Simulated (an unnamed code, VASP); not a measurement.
Two plane-wave programs on Si

INCAR

```
PREC     = Accurate       # precision mode
ENCUT    = 520            # plane-wave cutoff, eV
EDIFF    = 1E-8           # SCF threshold, eV
ISMEAR   = -1             # smearing method
SIGMA    = 0.05           # smearing width, eV
LREAL    = F              # projectors in reciprocal space
LASPH    = T              # aspherical terms in the spheres
NELM     = 100            # most SCF steps
ALGO     = Normal         # electronic algorithm
ISIF     = 2              # what is computed and relaxed
LWAVE    = F              # write WAVECAR
LCHARG   = F              # write CHGCAR
LEFG     = T            
NBANDS   = 26             # bands
```

File KPOINTS:

```
regular mesh
0
Gamma
  10 10 10
```

Contents of POSCAR:

```
Si
1.0
   -3.3180000000      3.3180000000      3.3180000000
    3.3180000000     -3.3180000000      3.3180000000
    3.3180000000      3.3180000000     -3.3180000000
Si
8
Direct
    0.2033210781      0.2033210781      0.2033210781
    0.5000000000      0.0000000000      0.2966789219
    0.2966789219      0.5000000000      0.0000000000
    0.0000000000      0.2966789219      0.5000000000
    0.7966789219      0.7966789219      0.7966789219
    0.5000000000      0.0000000000      0.7033210781
    0.7033210781      0.5000000000      0.0000000000
    0.0000000000      0.7033210781      0.5000000000
```

Input for the unnamed code:

```yaml
crystal:
  lattice:
    - [-3.318, 3.318, 3.318]
    - [3.318, -3.318, 3.318]
    - [3.318, 3.318, -3.318]
  atoms:
    - { symbol: Si, position: [0.2033210781, 0.2033210781, 0.2033210781] }
    - { symbol: Si, position: [0.5, 0.0, 0.2966789219] }
    - { symbol: Si, position: [0.2966789219, 0.5, 0.0] }
    - { symbol: Si, position: [0.0, 0.2966789219, 0.5] }
    - { symbol: Si, position: [0.7966789219, 0.7966789219, 0.7966789219] }
    - { symbol: Si, position: [0.5, 0.0, 0.7033210781] }
    - { symbol: Si, position: [0.7033210781, 0.5, 0.0] }
    - { symbol: Si, position: [0.0, 0.7033210781, 0.5] }
kpoints:
  mp_grid: { grid: [10, 10, 10] }
scf:
  occupations: { method: fermi_dirac, width: 0.05 }
hamiltonian:
  xc: lda
  pseudopotentials: { kind: paw }
output:
  forces: true
  stress: true
  populations: true
  efg: { contact_densities: true }
```

Alike in both runs: task electric field gradients; functional LDA; k mesh 10 × 10 × 10; occupations fermi-dirac, width 0.05 eV; no spin polarisation.

|  | VASP | unnamed code |
| --- | --- | --- |
| version | VASP 6.6.1 | unnamed code |
| potentials or method | VASP PAW LDA potentials, release 64 (Si) | plane-wave PAW, scalar-relativistic |
| plane-wave cutoff (eV) | 520 | 420 |
| valence electrons in the cell | 32 | 32 |

```tsv
	VASP	unnamed code	unnamed code less VASP
pressure (GPa)	-2.8	-2.8	-0.04
rms of the force components (eV/Å)	0.021	0.025	+0.0042
size of Vzz on the site where it differs most (V/Å²)	10.8	10.8	-0.02
```

LDA's correlation is that of Perdew and Zunger in VASP and of Perdew and Wang (1992) in the unnamed code. Atom by atom the forces differ by 0.004 eV/Å (rms over components).

Run times:

- unnamed code: 11 s of wall time on 1 thread of an Intel Xeon 6975P-C (Granite Rapids), started by `dft run input.yaml --threads 1 --pin off --max-ram 3072MiB --backend cpu --events-out ev --progress --plain --runs-dir out`.

Each time is that of a single run on a host shared with other jobs, which can slow it. A time includes anything else that the run computed. The unnamed code was a development build.
